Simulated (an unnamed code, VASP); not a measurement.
One calculation of Te8HPd4, two programs

```
CELL_PARAMETERS angstrom
-2.01200 3.48489 5.11300
4.02400 0.00000 5.11300
4.02400 6.96977 0.00000
ATOMIC_POSITIONS crystal
Te 0.30181 0.94770 0.18152
Te 0.19604 0.52274 0.06210
Te 0.30111 0.95411 0.67976
Te 0.16183 0.52793 0.60489
Te 0.79406 0.45039 0.42490
Te 0.70391 0.01891 0.31044
Te 0.80114 0.45191 0.92253
Te 0.69856 0.02468 0.81458
Pd 0.00338 0.98729 0.99448
Pd 0.99769 0.98691 0.49831
Pd 0.50397 0.48228 0.23633
Pd 0.49802 0.48767 0.74508
H 0.29082 0.41592 0.39101
```

Alike in both runs: functional PBEsol; k mesh 3 × 3 × 2; occupations fermi-dirac, width 0.05 eV; no spin polarisation.

The unnamed code relaxed the structure, and its values are those at the end. VASP's run is a single point on that final structure, the one shown.

|  | VASP | unnamed code |
| --- | --- | --- |
| version | VASP 6.6.1 | unnamed code |
| potentials or method | VASP PAW PBE potentials, release 64 (Te, Pd, H) | scalar-relativistic, plane waves, PAW |
| plane-wave cutoff (eV) | 520 | 420 |
| valence electrons in the cell | 89 | 201 |

|  | VASP | unnamed code | unnamed code less VASP |
| --- | --- | --- | --- |
| rms of the force components (eV/Å) | 0.015 | 0.014 | -0.0014 |

VASP's potentials were made for PBE, not for PBEsol. VASP's potentials hold 89 valence electrons a cell and the unnamed code's 201, so a difference there can come from the potentials and not from the codes.

The k mesh is coarse, so the values compare programs but aren't converged. Spin-orbit coupling is off throughout.

Time and hardware:

- unnamed code: 69 s of wall time on 4 threads of an Intel Xeon Platinum 8375C (Ice Lake), started by `dft run input.yaml --threads 4 --pin off --max-ram 10240MiB --backend cpu --events-out ev --progress --plain --runs-dir out`.

Each time is that of a single run on a host shared with other jobs, which can slow it. The unnamed code's time covers its whole relaxation, of 14 steps. The unnamed code was a development build.
